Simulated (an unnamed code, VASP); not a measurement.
Given: the input of a run of the unnamed code on I.

File input.yaml:

```yaml
crystal:
  lattice:
    - [3.706328296, -2.441993102, 0.0]
    - [3.706328296, 2.441993102, 0.0]
    - [0.0, 0.0, 9.9855169996]
  atoms:
    - { symbol: I, position: [0.6493, 0.3507, 0.3844] }
    - { symbol: I, position: [0.1493, 0.8507, 0.1156] }
    - { symbol: I, position: [0.3507, 0.6493, 0.6156] }
    - { symbol: I, position: [0.8507, 0.1493, 0.8844] }
hamiltonian:
  xc: blyp
  pseudopotentials: { kind: paw }
kpoints:
  mp_grid: { grid: [7, 7, 3] }
scf:
  occupations: { method: fermi_dirac, width: 0.05 }
output:
  forces: true
  stress: true
  eigenvalues: true
```

Potentials or basis: unnamed-code PAW.

Run with:

```sh
$ dft run input.yaml --threads 2 --pin off --max-ram 5120MiB --backend cpu --events-out ev --progress --plain --runs-dir out
```

Problem. Translate it to VASP 6.6.1. Potentials there: VASP PAW PBE potentials, release 64 (I).

Solution. As run (the cutoff follows the program's own potentials):

INCAR

```
  PREC = Accurate
  ENCUT = 520
  EDIFF = 1E-6
  ISMEAR = -1
  SIGMA = 0.05
  LREAL = F
  LASPH = T
  NELM = 80
  ALGO = Normal
  ISIF = 2
  LWAVE = F
  LCHARG = F
  GGA = B5
  ALDAX = 1.0
  AGGAX = 1.0
  AGGAC = 1.0
  ALDAC = 0.0
  NBANDS = 22
```

Contents of KPOINTS:

```
Automatic mesh
0
Gamma
  7 7 3
```

File POSCAR:

```
I
1.0
    3.7063282960     -2.4419931020      0.0000000000
    3.7063282960      2.4419931020      0.0000000000
    0.0000000000      0.0000000000      9.9855169996
I
4
Direct
    0.6493000000      0.3507000000      0.3844000000
    0.1493000000      0.8507000000      0.1156000000
    0.3507000000      0.6493000000      0.6156000000
    0.8507000000      0.1493000000      0.8844000000
```

Potentials or basis: VASP PAW PBE potentials, release 64 (I).

Launch:

```console
$ cat potpaw_PBE.64/I/POTCAR > POTCAR
$ mpirun -np 1 vasp_std > vasp.out
```

Both were run:

|  | VASP | unnamed code | unnamed code less VASP |
| --- | --- | --- | --- |
| gap on the k mesh at the Fermi level (eV) | 1.20 | 1.19 | -0.003 |
| least direct gap on the mesh (eV) | 1.26 | 1.25 | -0.003 |
| pressure (GPa) | 2.2 | 2.2 | -0.05 |
| traceless stress, the component that is largest in VASP (GPa) | 0.48 | 0.43 | -0.045 |
| rms of the force components (eV/Å) | 0.369 | 0.360 | -0.0088 |

VASP's potentials were made for PBE, not for BLYP. Atom by atom the forces differ by 0.009 eV/Å (rms over components). VASP's potentials hold 28 valence electrons a cell and the unnamed code's 68, so a difference there can come from the potentials and not from the codes.

Spin-orbit coupling is off throughout. Noted on the unnamed code's run: odd divisions of the mesh miss points on the zone boundary, where band edges often lie, so the gap on the mesh can be too wide.

Cost of the runs:

- unnamed code: 6.8 s of wall time on 2 threads of an Arm Neoverse V1, started by `dft run input.yaml --threads 2 --pin off --max-ram 5120MiB --backend cpu --events-out ev --progress --plain --runs-dir out`.

Each run was timed once on a shared host, so it is rough. A run may also have computed things that aren't shown. The unnamed code was a development build. These times show the scale of the cost.
